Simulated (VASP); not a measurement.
# ScRu3: single point with PBEsol

Crystal: ScRu3.

```
CELL_PARAMETERS angstrom
-1.94926 1.94926 4.02229
1.94926 -1.94926 4.02229
1.94926 1.94926 -4.02229
ATOMIC_POSITIONS crystal
Ru 0.50755 0.49969 0.99929
Ru 0.24660 0.75219 0.49019
Ru 0.76012 0.23572 0.50286
Sc 0.99636 0.01516 0.01925
```

| Quantity | Value |
| --- | --- |
| Program | VASP 6.6.1 |
| Task | single point |
| Functional | PBEsol |
| Potentials or basis | VASP PAW PBE potentials, release 64 (Ru_pv, Sc_sv) |
| Cutoff | 500 eV |
| k mesh | 6 × 6 × 7 |
| Occupations | methfessel-paxton, width 0.05 eV |
| Spin | no spin polarisation |

```json
{"Pressure": "-8.8 GPa", "Largest force": "0.736 eV/Å", "Band gap on the k mesh": "zero (an odd number of electrons rules out a gap without spin polarisation)"}
```

Forces in eV/Å, atoms in the order of the input:
```
Ru   0.528 -0.075 -0.087
Ru  -0.054  0.112 -0.269
Ru   0.225 -0.115  0.141
Sc  -0.699  0.078  0.216
```

Stress tensor (GPa, compression positive):
```
-9.37 -0.06 -0.02
-0.06 -8.14 -0.46
-0.02 -0.46 -8.79
```

Levels at points of the mesh, in eV from the Fermi level:
| k point | band 24 | band 25 | band 26 | band 27 | band 28 | band 29 | band 30 | band 31 |
| --- | --- | --- | --- | --- | --- | --- | --- | --- |
| (0.00, 0.00, 0.00) | -0.49 | -0.43 | -0.14 | -0.02 | 0.88 | 2.32 | 3.07 | 3.52 |
| (0.50, 0.00, 0.00) | -1.80 | -0.61 | -0.28 | -0.17 | -0.10 | 1.33 | 1.42 | 1.87 |
| (0.00, 0.50, 0.00) | -1.95 | -0.70 | -0.39 | -0.20 | -0.06 | 1.17 | 1.41 | 1.93 |
| (0.50, 0.50, 0.00) | -0.83 | -0.78 | -0.30 | 0.13 | 0.75 | 1.23 | 1.34 | 1.58 |

Wall time 7.5 min on 1 thread of Intel(R) Xeon(R) Processor (Emerald Rapids) (shared host), peak memory 0.35 GiB.

Caveat: the cell stands under tension; the PAW data sets were made with another functional, which shifts forces and pressure a little.
